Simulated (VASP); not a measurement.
# HfBi3O (P6/mmm) in VASP: further runs

Runs on HfBi3O. Level: PBE. Tasks: single point, relaxation of cell and atoms.

Program: VASP 6.6.1. These are calculated values, not measurements. Logs are shortened: lines on timing, memory, paths and dates and some standing lists are left out, and cuts for length are marked.

## 1. The cell of the first run

It takes space group P6/mmm (No. 191, hexagonal). Conventional cell: a = 4.676 Å, b = 4.676 Å, c = 7.092 Å, α = 90.00°, β = 90.00°, γ = 120.00°. Within 4.7 Å of Hf (site symmetry 6/mmm) lie 2 O at 3.55 Å and 12 Bi at 4.25 Å and 6 Hf at 4.68 Å. Bi (site symmetry mmm) has 2 O at 2.34 Å and 4 Bi at 2.34 Å within 3.1 Å. Within 3.1 Å of O (site symmetry 6/mmm) lie 6 Bi at 2.34 Å.

The cell was generated, and may not be a known phase.

## 2. Single point, PBE

INCAR reads:

```
ALGO = Normal
EDIFF = 1E-7
ENCUT = 520
GGA = PE
ISIF = 2
ISMEAR = 0
LASPH = T
LCHARG = T
LELF = T
LREAL = F
LVHAR = T
LWAVE = F
NBANDS = 38
NELM = 100
PREC = Accurate
SIGMA = 0.1
```

KPOINTS reads:

```
k-points
0
Gamma
  6 6 4
```

POSCAR reads:

```
HfBi3O
1.0
    4.6761826400      0.0000000000      0.0000000000
   -2.3380913200      4.0496929600      0.0000000000
    0.0000000000      0.0000000000      7.0916685800
Hf Bi O
1 3 1
Direct
    0.0000000000      0.0000000000      0.0000000000
    0.5000000000      0.0000000000      0.5000000000
    0.0000000000      0.5000000000      0.5000000000
    0.5000000000      0.5000000000      0.5000000000
    0.0000000000      0.0000000000      0.5000000000
```

Potentials or basis: VASP PAW PBE potentials, release 64 (Hf_pv, Bi_d, O).

Command:

```console
> cat potpaw_PBE.64/Hf_pv/POTCAR potpaw_PBE.64/Bi_d/POTCAR potpaw_PBE.64/O/POTCAR > POTCAR
> mpirun -np 1 vasp_std > vasp.out
```

OUTCAR:

```text
EDIFF = 1E-7
   ENCUT = 520
   GGA = PE
   ISIF = 2
   ISMEAR = 0
   LASPH = T
   LREAL = F
   NELM = 100
   PREC = Accurate

 ion  position               nearest neighbor table
   1  0.000  0.000  0.000-
   2  0.500  0.000  0.500-   5 2.34   5 2.34   3 2.34   4 2.34   4 2.34   3 2.34
   3  0.000  0.500  0.500-   4 2.34   4 2.34   5 2.34   5 2.34   2 2.34   2 2.34
   4  0.500  0.500  0.500-   3 2.34   3 2.34   5 2.34   2 2.34   2 2.34   5 2.34
   5  0.000  0.000  0.500-   2 2.34   2 2.34   4 2.34   3 2.34   3 2.34   4 2.34

  LATTYP: Found a hexagonal cell.
 ALAT       =     4.6761826400
 C/A-ratio  =     1.5165508121

  Lattice vectors:

 A1 = (   4.6761826400,   0.0000000000,   0.0000000000)
 A2 = (  -2.3380913200,   4.0496929600,   0.0000000000)
 A3 = (   0.0000000000,   0.0000000000,   7.0916685800)

Analysis of symmetry for initial positions (statically):
=====================================================================
 Subroutine PRICEL returns:
 Original cell was already a primitive cell.

 Routine SETGRP: Setting up the symmetry group for a
 hexagonal supercell.

 Subroutine GETGRP returns: Found 24 space group operations
 (whereof 24 operations were pure point group operations)
 out of a pool of 24 trial point group operations.

The static configuration has the point symmetry D_6h.

Analysis of symmetry for dynamics (positions and initial velocities):
=====================================================================
 Subroutine PRICEL returns:
 Original cell was already a primitive cell.

 Routine SETGRP: Setting up the symmetry group for a
 hexagonal supercell.

 Subroutine GETGRP returns: Found 24 space group operations
 (whereof 24 operations were pure point group operations)
 out of a pool of 24 trial point group operations.

The dynamic configuration has the point symmetry D_6h.

 Subroutine INISYM returns: Found 24 space group operations
 (whereof 24 operations are pure point group operations),
 and found     1 'primitive' translations

----------------------------------------------------------------------------------------

                                     Primitive cell

  volume of cell :     134.2957

  direct lattice vectors                    reciprocal lattice vectors
     4.676182640  0.000000000  0.000000000     0.213849646  0.123466150  0.000000000
    -2.338091320  4.049692960  0.000000000     0.000000000  0.246932301  0.000000000
     0.000000000  0.000000000  7.091668580     0.000000000  0.000000000  0.141010538

  length of vectors
     4.676182640  4.676182641  7.091668580     0.246932301  0.246932301  0.141010538

  position of ions in fractional coordinates (direct lattice)
     0.000000000  0.000000000  0.000000000
     0.500000000  0.000000000  0.500000000
     1.000000000  0.500000000  0.500000000
     0.500000000  0.500000000  0.500000000
     0.000000000  0.000000000  0.500000000

  ion indices of the primitive-cell ions
   primitive index   ion index
                 1           1
                 2           2
                 3           3
                 4           4
                 5           5

----------------------------------------------------------------------------------------

 KPOINTS: k-points

Automatic generation of k-mesh.
 Grid dimensions read from file:
 generate k-points for:    6    6    4

 Generating k-lattice:

  Cartesian coordinates                     Fractional coordinates (reciprocal lattice)
     0.035641608  0.020577692  0.000000000     0.166666667 -0.000000000  0.000000000
     0.000000000  0.041155383  0.000000000     0.000000000  0.166666667  0.000000000
     0.000000000  0.000000000  0.035252634     0.000000000  0.000000000  0.250000000

  Length of vectors
     0.041155383  0.041155383  0.035252634

  Shift w.r.t. Gamma in fractional coordinates (k-lattice)
     0.000000000  0.000000000  0.000000000

 Subroutine IBZKPT returns following result:
 ===========================================

 Found     21 irreducible k-points:

 Following reciprocal coordinates:
            Coordinates               Weight
  0.000000  0.000000  0.000000      1.000000
  0.166667  0.000000  0.000000      6.000000
  0.333333 -0.000000  0.000000      6.000000
  0.500000 -0.000000  0.000000      3.000000
  0.166667  0.166667  0.000000      6.000000
  0.333333  0.166667  0.000000     12.000000
[... 13 lines left out ...]
  0.333333  0.166667  0.500000     12.000000
  0.333333  0.333333  0.500000      2.000000
   k-points           NKPTS =     21   k-points in BZ     NKDIM =     21   number of bands    NBANDS=     38
   number of dos      NEDOS =    301   number of ions     NIONS =      5
   total plane-waves  NPLWV =  69984
   dimension x,y,z NGX =    36 NGY =   36 NGZ =   54
   dimension x,y,z NGXF=    72 NGYF=   72 NGZF=  108
   ions per type =               1   3   1
   NGX,Y,Z   is equivalent  to a cutoff of  12.80, 12.80, 12.66 a.u.
   NGXF,Y,Z  is equivalent  to a cutoff of  25.60, 25.60, 25.32 a.u.
 SYSTEM =  unknown system
   PREC   = accura    normal or accurate (medium, high low for compatibility)
   ISTART =      0    job   : 0-new  1-cont  2-samecut
   ICHARG =      2    charge: 1-file 2-atom 10-const
   ISPIN  =      1    spin polarized calculation?
   LNONCOLLINEAR =      F non collinear calculations
   LSORBIT =      F    spin-orbit coupling
   LASPH  =      T    aspherical Exc in radial PAW
   ENCUT  =  520.0 eV  38.22 Ry    6.18 a.u.   8.69  8.69 13.19*2*pi/ulx,y,z
   NELM   =    100;   NELMIN=  2; NELMDL= -5     # of ELM steps
   EDIFF  = 0.1E-06   stopping-criterion for ELM
   LREAL  =      F    real-space projection
   EDIFFG = 0.1E-05   stopping-criterion for IOM
   NSW    =      0    number of steps for IOM
   IBRION =     -1    ionic relax: 0-MD 1-quasi-New 2-CG
   NFREE  =      0    steps in history (QN), initial steepest desc. (CG)
   ISIF   =      2    stress and relaxation
   ISYM   =      2    0-nonsym 1-usesym 2-fastsym
   POTIM  = 0.5000    time-step for ionic-motion
   TEBEG  =    0.0;   TEEND  =   0.0 temperature during run
   PSTRESS=    0.0 pullay stress
   NELECT =      61.0000    total number of electrons
   NUPDOWN=      -1.0000    fix difference up-down
   EMIN   =  10.00;   EMAX   =-10.00  energy-range for DOS
   EFERMI =   0.00;   METHOD = LEGACY
   ISMEAR =     0;   SIGMA  =   0.10  broadening in eV -4-tet -1-fermi 0-gaus
   EFERMI_NEDOS =   21; number of points for ismear=-14 and -15
   IALGO  =     38    algorithm
   IMIX   =      4    mixing-type and parameters
     AMIX     =   0.40;   BMIX     =  1.00
     AMIX_MAG =   1.60;   BMIX_MAG =  1.00
  volume/ion in A,a.u.               =      26.86       181.25
  Fermi-wavevector in a.u.,A,eV,Ry     =   1.258435  2.378097 21.546983  1.583659
  Thomas-Fermi vector in A             =   2.392045
   LORBIT       =      0    0 simple, 1 ext, 2 COOP (PROOUT), +10 PAW based schemes
   GGA     = PE    functional components
   LHFCALC =     F    Hartree Fock is set to
   AEXX    =    0.0000 exact exchange contribution
   IVDW    =     0    specifies the selected vdW correction
   LEPSILON=     F    determine dielectric tensor
   LRPA    =     F    only Hartree local field effects (RPA)
 non-spin polarized calculation
 Gauss-broadening in eV      SIGMA  =   0.10
  energy-cutoff  :      520.00
  volume of cell :      134.30
 maximum number of plane-waves:      3634
 NGX is ok and might be reduce to    36

 number of electron      61.0000011 magnetization

 Free energy of the ion-electron system (eV)
  ---------------------------------------------------
  ext. energy  EPLUGINS =         0.00000000
  ---------------------------------------------------
  free energy    TOTEN  =         0.90068549 eV

  energy without entropy =        0.95109548  energy(sigma->0) =        0.92589048

 E-fermi :   7.1451     XC(G=0):  -9.6588

 val. band max:        7.1313071533   @ k =   0.1667   0.0000   0.2500
 cond. band min:       7.1506627260   @ k =   0.1667   0.1667   0.0000
 fundamental gap:      0.0193555727
 Fermi energy:         7.1450852177

 k-point     1 :       0.0000    0.0000    0.0000
  band No.  band energies     occupation
      1     -25.8097      2.00000
      2     -25.7481      2.00000
      3     -25.7481      2.00000
      4     -21.9463      2.00000
      5     -20.7757      2.00000
      6     -20.7757      2.00000
[... 30 lines left out ...]
     37       8.0680      0.00000
     38      10.0555      0.00000

 k-point     2 :       0.1667    0.0000    0.0000
  band No.  band energies     occupation
      1     -25.8096      2.00000
      2     -25.7493      2.00000
      3     -25.7484      2.00000
      4     -21.7220      2.00000
      5     -20.7163      2.00000
      6     -20.5316      2.00000
[... 30 lines left out ...]
     37       8.4644      0.00000
     38      10.2783      0.00000

 k-point     3 :       0.3333   -0.0000    0.0000
  band No.  band energies     occupation
      1     -25.8094      2.00000
      2     -25.7517      2.00000
      3     -25.7491      2.00000
      4     -21.2512      2.00000
      5     -20.4345      2.00000
      6     -19.8461      2.00000
[... 30 lines left out ...]
     37       8.8053      0.00000
     38       9.2664      0.00000

 k-point     4 :       0.5000   -0.0000    0.0000
  band No.  band energies     occupation
      1     -25.8092      2.00000
      2     -25.7529      2.00000
      3     -25.7494      2.00000
      4     -21.0672      2.00000
      5     -19.9011      2.00000
      6     -19.1404      2.00000
[... 30 lines left out ...]
     37       8.9105      0.00000
     38      11.0906      0.00000
[... 580 lines left out ...]
      4     -21.3244      2.00000
      5     -20.6136      2.00000
      6     -20.0513      2.00000
[... 30 lines left out ...]
     37       8.6768      0.00000
     38       8.9173      0.00000

 k-point    20 :       0.3333    0.1667    0.5000
  band No.  band energies     occupation
      1     -25.8093      2.00000
      2     -25.7523      2.00000
      3     -25.7500      2.00000
      4     -20.8625      2.00000
      5     -20.2361      2.00000
      6     -19.2781      2.00000
[... 30 lines left out ...]
     37       9.4065      0.00000
     38       9.4989      0.00000

 k-point    21 :       0.3333    0.3333    0.5000
  band No.  band energies     occupation
      1     -25.8092      2.00000
      2     -25.7515      2.00000
      3     -25.7515      2.00000
      4     -20.2202      2.00000
      5     -20.0584      2.00000
      6     -20.0584      2.00000
[... 30 lines left out ...]
     37       9.4985      0.00000
     38      10.0733      0.00000

------------------------ aborting loop because EDIFF is reached ----------------------------------------

  FORCE on cell =-STRESS in cart. coord.  units (eV):
  Direction    XX          YY          ZZ          XY          YZ          ZX
  --------------------------------------------------------------------------------------
  -------------------------------------------------------------------------------------
  Total       99.2911213     99.2911213     -5.7748874      0.0000000      0.0000000      0.0000000
  in kB     1184.5652928   1184.5652934    -68.8956990      0.0000000      0.0000000      0.0000000
  external PRESSURE =     766.7449624 kB  Pullay stress =       0.0000000 kB

 VOLUME and BASIS-vectors are now :
 -----------------------------------------------------------------------------
  energy-cutoff  :      520.00
  volume of cell :      134.30
      direct lattice vectors                 reciprocal lattice vectors
     4.676182640  0.000000000  0.000000000     0.213849646  0.123466150  0.000000000
    -2.338091320  4.049692960  0.000000000     0.000000000  0.246932301  0.000000000
     0.000000000  0.000000000  7.091668580     0.000000000  0.000000000  0.141010538

 POSITION                                       TOTAL-FORCE (eV/Angst)
 -----------------------------------------------------------------------------------
      0.00000      0.00000      0.00000        -0.000000      0.000000      0.000000
      2.33809      0.00000      3.54583        -0.000000      0.000000      0.000000
     -1.16905      2.02485      3.54583         0.000000      0.000000      0.000000
      1.16905      2.02485      3.54583        -0.000000      0.000000      0.000000
      0.00000      0.00000      3.54583         0.000000      0.000000      0.000000
 -----------------------------------------------------------------------------------
    total drift:                                0.000000      0.000000      0.000000

  FREE ENERGIE OF THE ION-ELECTRON SYSTEM (eV)
  ---------------------------------------------------
  free  energy   TOTEN  =         0.9006854927 eV

  energy  without entropy=        0.9510954762  energy(sigma->0) =        0.92589048
```

It took 2.2 min on 1 thread of Intel Xeon Platinum 8488C (Sapphire Rapids), shared host; peak memory 0.31 GiB.

Results:

| Item | Value |
| --- | --- |
| Free energy | 0.9007 eV |
| Pressure | 76.7 GPa |
| Band gap on the k mesh | zero (an odd number of electrons rules out a gap without spin polarisation) |

Caveat: the stress differs along the axes, from -7 to 118 GPa; spin-orbit coupling is left out, which moves the levels of the heavy elements.

## 3. Single point, PBE

This run uses another cell than the first one, of 28.82 Å³/atom.

INCAR reads:

```
SYSTEM = HfBi3O
PREC = Accurate ; ENCUT = 520
EDIFF = 1E-6 ; ISMEAR = 0
SIGMA = 0.1 ; LREAL = .False.
LASPH = .True. ; NELM = 60
ALGO = Normal ; ISIF = 2
LWAVE = .False. ; LCHARG = .False.
GGA = PE ; NBANDS = 38
```

KPOINTS reads:

```
Automatic mesh
0
Gamma
  6 6 4
  0 0 0
```

POSCAR, as its differences from that of step 2:

```diff
@@ -2,5 +2,5 @@
 1.0
-    4.6761826400      0.0000000000      0.0000000000
-   -2.3380913200      4.0496929600      0.0000000000
-    0.0000000000      0.0000000000      7.0916685800
+    6.5748893584      0.0000000000      0.0000000000
+   -3.2874446792      5.6940212114      0.0000000000
+    0.0000000000      0.0000000000      3.8487823463
 Hf Bi O
```

Potentials or basis: VASP PAW PBE potentials, release 64 (Hf_pv, Bi_d, O).

Command:

```console
> cat potpaw_PBE.64/Hf_pv/POTCAR potpaw_PBE.64/Bi_d/POTCAR potpaw_PBE.64/O/POTCAR > POTCAR
> mpirun -np 1 vasp_std > vasp.out
```

Wall time 2 min (1 thread of Intel Xeon Platinum 8488C (Sapphire Rapids), shared host); peak memory 0.31 GiB.

The run converged. Its results:

- Free energy: -28.9087 eV
- Pressure: -0.3 GPa
- Band gap on the k mesh: zero (an odd number of electrons rules out a gap without spin polarisation)

Stress tensor (GPa, compression positive):
```
-0.09  0.00  0.00
 0.00 -0.09  0.00
 0.00  0.00 -0.68
```

Levels at points of the mesh, in eV from the Fermi level:
| k point | band 27 | band 28 | band 29 | band 30 | band 31 | band 32 | band 33 | band 34 | band 35 | band 36 |
| --- | --- | --- | --- | --- | --- | --- | --- | --- | --- | --- |
| (0.00, 0.00, 0.00) | -1.78 | -1.78 | -0.48 | 0.36 | 0.89 | 0.89 | 1.26 | 1.26 | 2.85 | 2.85 |
| (0.50, 0.00, 0.00) | -1.65 | -1.56 | -0.52 | -0.33 | 0.20 | 0.69 | 1.01 | 1.75 | 2.36 | 2.43 |
| (0.00, 0.00, 0.50) | -4.08 | -1.85 | -1.85 | -1.09 | -1.09 | 1.49 | 1.99 | 1.99 | 2.42 | 2.42 |
| (0.50, 0.00, 0.50) | -3.23 | -2.86 | -1.62 | -0.30 | -0.16 | 0.18 | 0.29 | 0.67 | 0.72 | 1.86 |

Caveat: the k points lie up to 0.41 Å⁻¹ apart, too coarse for converged energies and pressures of a metal; spin-orbit coupling is left out, which moves the levels of the heavy elements.

## 4. Single point, PBE

This run uses another cell than the first one, of 28.58 Å³/atom.

INCAR reads:

```
SYSTEM = HfBi3O
ALGO = Normal
EDIFF = 1E-6
ENCUT = 520
GGA = PE
ISIF = 2
ISMEAR = 0
LASPH = .TRUE.
LCHARG = .FALSE.
LREAL = .FALSE.
LWAVE = .FALSE.
NBANDS = 38
NELM = 100
PREC = Accurate
SIGMA = 0.1
```

KPOINTS reads:

```
k-points
0
G
  6 6 10
  0 0 0
```

POSCAR, as its differences from that of step 3:

```diff
@@ -2,5 +2,5 @@
 1.0
-    6.5748893584      0.0000000000      0.0000000000
-   -3.2874446792      5.6940212114      0.0000000000
-    0.0000000000      0.0000000000      3.8487823463
+    6.5310280325      0.0000000000      0.0000000000
+   -3.2655140163      5.6560361890      0.0000000000
+    0.0000000000      0.0000000000      3.8683381071
 Hf Bi O
```

Command:

```console
> cat potpaw_PBE.64/Hf_pv/POTCAR potpaw_PBE.64/Bi_d/POTCAR potpaw_PBE.64/O/POTCAR > POTCAR
> mpirun -np 1 vasp_std > vasp.out
```

Wall time 3.6 min (1 thread of Intel Xeon Platinum 8488C (Sapphire Rapids), shared host); peak memory 0.38 GiB.

It converged, with:

```yaml
Free_energy: -28.9013 eV
Pressure: -0.4 GPa
Band_gap_on_the_k_mesh: zero (an odd number of electrons rules out a gap without spin polarisation)
```

Stress tensor (GPa, compression positive):
```
-0.14  0.00  0.00
 0.00 -0.14  0.00
 0.00  0.00 -0.79
```

Levels at points of the mesh, in eV from the Fermi level:
```tsv
k point	band 29	band 30	band 31	band 32	band 33	band 34
(0.00, 0.00, 0.00)	-0.46	0.26	0.90	0.90	1.24	1.24
(0.50, 0.00, 0.00)	-0.46	-0.24	0.12	0.69	0.97	1.68
(0.00, 0.00, 0.50)	-1.82	-1.05	-1.05	1.54	2.03	2.03
(0.50, 0.00, 0.50)	-1.58	-0.30	-0.10	0.21	0.33	0.65
```

Caveat: spin-orbit coupling is left out, which moves the levels of the heavy elements.

## 5. Relaxation of cell and atoms, PBE

INCAR reads:

```
SYSTEM = HfBi3O
PREC = Accurate
ENCUT = 600
EDIFF = 1E-6
ISMEAR = 0
SIGMA = 0.1
LREAL = .False.
LASPH = .True.
NELM = 80
ALGO = Normal
ISIF = 3
LWAVE = .False.
LCHARG = .False.
GGA = PE
IBRION = 2
NSW = 90
EDIFFG = -0.04
```

KPOINTS reads:

```
Automatic mesh
0
Gamma
  6 6 4
  0 0 0
```

POSCAR, as its differences from that of step 4:

```diff
@@ -2,5 +2,5 @@
 1.0
-    6.5310280325      0.0000000000      0.0000000000
-   -3.2655140163      5.6560361890      0.0000000000
-    0.0000000000      0.0000000000      3.8683381071
+    4.6761826400      0.0000000000      0.0000000000
+   -2.3380913200      4.0496929600      0.0000000000
+    0.0000000000      0.0000000000      7.0916685800
 Hf Bi O
```

Command:

```console
> cat potpaw_PBE.64/Hf_pv/POTCAR potpaw_PBE.64/Bi_d/POTCAR potpaw_PBE.64/O/POTCAR > POTCAR
> mpirun -np 1 vasp_std > vasp.out
```

Run time: 47 min. Hardware: 1 thread of Intel Xeon Platinum 8488C (Sapphire Rapids), shared host; peak memory 0.4 GiB.

Results (log left out):

| Item | Value |
| --- | --- |
| Free energy | -28.5994 eV |
| Relaxed volume | 27.43 Å³/atom |
| Relaxed cell | a = 6.383 Å, b = 6.383 Å, c = 3.886 Å, α = 90.00°, β = 90.00°, γ = 120.00° |
| Space group after relaxing (to 0.1 Å) | P6/mmm (No. 191) |
| Pressure after relaxing | 0.0 GPa |
| Band gap on the k mesh | zero (an odd number of electrons rules out a gap without spin polarisation) |

Final structure:
```cif
data_structure
_symmetry_space_group_name_H-M 'P 1'
_symmetry_Int_Tables_number 1
_cell_length_a 6.3830
_cell_length_b 6.3830
_cell_length_c 3.8863
_cell_angle_alpha 90.000
_cell_angle_beta 90.000
_cell_angle_gamma 120.000
_cell_volume 137.13
loop_
_atom_site_label
_atom_site_type_symbol
_atom_site_fract_x
_atom_site_fract_y
_atom_site_fract_z
_atom_site_occupancy
Hf1 Hf 0.00000 0.00000 0.00000 1
Bi1 Bi 0.50000 0.00000 0.50000 1
Bi2 Bi 0.00000 0.50000 0.50000 1
Bi3 Bi 0.50000 0.50000 0.50000 1
O1 O 0.00000 0.00000 0.50000 1
```

Levels at points of the mesh, in eV from the Fermi level:
| k point | band 29 | band 30 | band 31 | band 32 | band 33 | band 34 |
| --- | --- | --- | --- | --- | --- | --- |
| (0.00, 0.00, 0.00) | -0.33 | 0.02 | 1.04 | 1.04 | 1.26 | 1.26 |
| (0.50, 0.00, 0.00) | -0.31 | -0.08 | -0.03 | 0.79 | 0.94 | 1.57 |
| (0.00, 0.00, 0.50) | -1.78 | -1.00 | -1.00 | 1.80 | 2.30 | 2.30 |
| (0.50, 0.00, 0.50) | -1.49 | -0.24 | 0.03 | 0.23 | 0.44 | 0.72 |

Caveat: a cell axis changed by over 15 % at a fixed basis, so the end point is rough; spin-orbit coupling is left out, which moves the levels of the heavy elements.

[end of part 1 of 2]

The gap in the log of VASP goes by the Fermi energy; the results here count the filled bands.